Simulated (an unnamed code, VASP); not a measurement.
W2Cl: VASP beside the unnamed code

INCAR

```
SYSTEM = W2Cl
  PREC = Accurate
  ENCUT = 520
  EDIFF = 1E-6
  ISMEAR = 0
  SIGMA = 0.1
  LREAL = .FALSE.
  LASPH = .TRUE.
  NELM = 80
  ALGO = Normal
  ISIF = 2
  LWAVE = .FALSE.
  LCHARG = .TRUE.
  GGA = PE
  LELF = .TRUE.
  LVHAR = .TRUE.
  NBANDS = 44
```

KPOINTS

```
Automatic mesh
0
G
  4 4 4
  0 0 0
```

The input POSCAR:

```
W2Cl
1.0
    0.0000000000      3.8804466515      3.8804466515
    3.8804466515      0.0000000000      3.8804466515
    3.8804466515      3.8804466515      0.0000000000
W Cl
4 2
Direct
    0.6250000000      0.6250000000      0.6250000000
    0.1250000000      0.6250000000      0.6250000000
    0.6250000000      0.6250000000      0.1250000000
    0.6250000000      0.1250000000      0.6250000000
    0.0000000000      0.0000000000      0.0000000000
    0.2500000000      0.2500000000      0.2500000000
```

Input for the unnamed code:

```yaml
crystal:
  lattice:
    - [0.0, 3.8804466515, 3.8804466515]
    - [3.8804466515, 0.0, 3.8804466515]
    - [3.8804466515, 3.8804466515, 0.0]
  atoms:
    - { symbol: W, position: [0.625, 0.625, 0.625] }
    - { symbol: W, position: [0.125, 0.625, 0.625] }
    - { symbol: W, position: [0.625, 0.625, 0.125] }
    - { symbol: W, position: [0.625, 0.125, 0.625] }
    - { symbol: Cl, position: [0.0, 0.0, 0.0] }
    - { symbol: Cl, position: [0.25, 0.25, 0.25] }
basis:
  ecutwfc: 420
kpoints:
  mp_grid: { grid: [4, 4, 4] }
hamiltonian:
  xc: pbe
scf:
  occupations: { method: gaussian, width: 0.1 }
  lower_state_search: "off"
output:
  forces: true
  stress: true
  eigenvalues: true
```

Alike in both runs: task single point; functional PBE; k mesh 4 × 4 × 4; occupations gaussian, width 0.1 eV; no spin polarisation.

|  | VASP | unnamed code |
| --- | --- | --- |
| version | VASP 6.6.1 | unnamed code |
| potentials or method | VASP PAW PBE potentials, release 64 (W_sv, Cl) | scalar-relativistic, plane waves, PAW |
| plane-wave cutoff (eV) | 520 | 420 |
| valence electrons in the cell | 70 | 70 |

|  | VASP | unnamed code | unnamed code less VASP |
| --- | --- | --- | --- |
| gap on the k mesh at the Fermi level (eV) | none | none | - |
| pressure (GPa) | -4.8 | -5.0 | -0.22 |

A gap of «none» marks a metal or a gap that the smearing closes. With one functional, cell and mesh, what is left measures potentials, basis and numerics.

Neither program's run includes spin-orbit coupling.

Time and hardware:

|  | VASP | unnamed code |
| --- | --- | --- |
| wall time | not given | 0.96 s |
| run on | 1 core | 1 thread |
| processor | Intel Xeon 6975P-C (Granite Rapids) | AMD EPYC 9R45 (Zen 5) |
| launch command | `mpirun -np 1 vasp_std > vasp.out` | `dft run input.yaml --threads 1 --pin off --max-ram 2560MiB --backend cpu --events-out ev --progress --plain --runs-dir out` |

Each run was timed once on a host shared with other jobs, which can slow it. A run may also have computed things that aren't shown. The unnamed code was a development build. These times show the scale of the cost.
